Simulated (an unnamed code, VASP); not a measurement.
TiO2 in VASP and in the unnamed code

```
Ti O
1.0
     6.15358   -1.88347    0.00000
     6.15358    1.88347    0.00000
    -1.92833    0.00000    6.32897
Ti O
4 8
Direct
  0.90007 0.90007 0.28960
  0.19529 0.19529 0.28376
  0.09993 0.09993 0.71040
  0.80471 0.80471 0.71624
  0.36193 0.36193 0.29340
  0.26349 0.26349 0.65250
  0.86719 0.86719 0.99529
  0.73651 0.73651 0.34750
  0.94165 0.94165 0.63002
  0.13281 0.13281 0.00471
  0.63807 0.63807 0.70660
  0.05835 0.05835 0.36998
```

Alike in both runs: functional PBEsol; k mesh 8 × 8 × 4; occupations fermi-dirac, width 0.05 eV; no spin polarisation; Hubbard terms Ti d U = 6.0 eV.

|  | VASP | unnamed code |
| --- | --- | --- |
| version | VASP 6.6.1 | unnamed code |
| potentials or method | VASP PAW PBE potentials, release 64 (Ti_sv, O) | unnamed-code PAW |
| plane-wave cutoff (eV) | 600 | 420 |
| valence electrons in the cell | 96 | 96 |
| task | single point | band structure |

|  | VASP | unnamed code | unnamed code less VASP |
| --- | --- | --- | --- |
| gap on the k mesh at the Fermi level (eV) | 3.52 | 3.45 | -0.069 |
| least direct gap on the mesh (eV) | 3.74 | 3.67 | -0.064 |
| pressure (GPa) | 4.1 | -2.0 | -6.08 |
| traceless stress, the component that is largest in VASP (GPa) | 1.23 | 1.54 | +0.308 |
| rms of the force components (eV/Å) | 0.305 | 0.128 | -0.1776 |

VASP's potentials were made for PBE, not for PBEsol. The programs project onto different local orbitals, so the same U acts differently, and such runs can settle in different states. Atom by atom the forces differ by 0.297 eV/Å (rms over components).

Run times:

|  | VASP | unnamed code |
| --- | --- | --- |
| wall time | not given | 30 s |
| run on | 4 cores (one MPI rank each) | 2 threads |
| processor | AMD EPYC 9755 | Intel Xeon 6975P-C (Granite Rapids) |
| launch command | `mpirun -np 4 vasp_std > vasp.out` | `dft run input.yaml --threads 2 --pin off --max-ram 5120MiB --backend cpu --events-out ev --progress --plain --runs-dir out` |

Each run was timed once on a shared host, so it is rough. A run may also have computed things that aren't shown. The unnamed code was a development build.
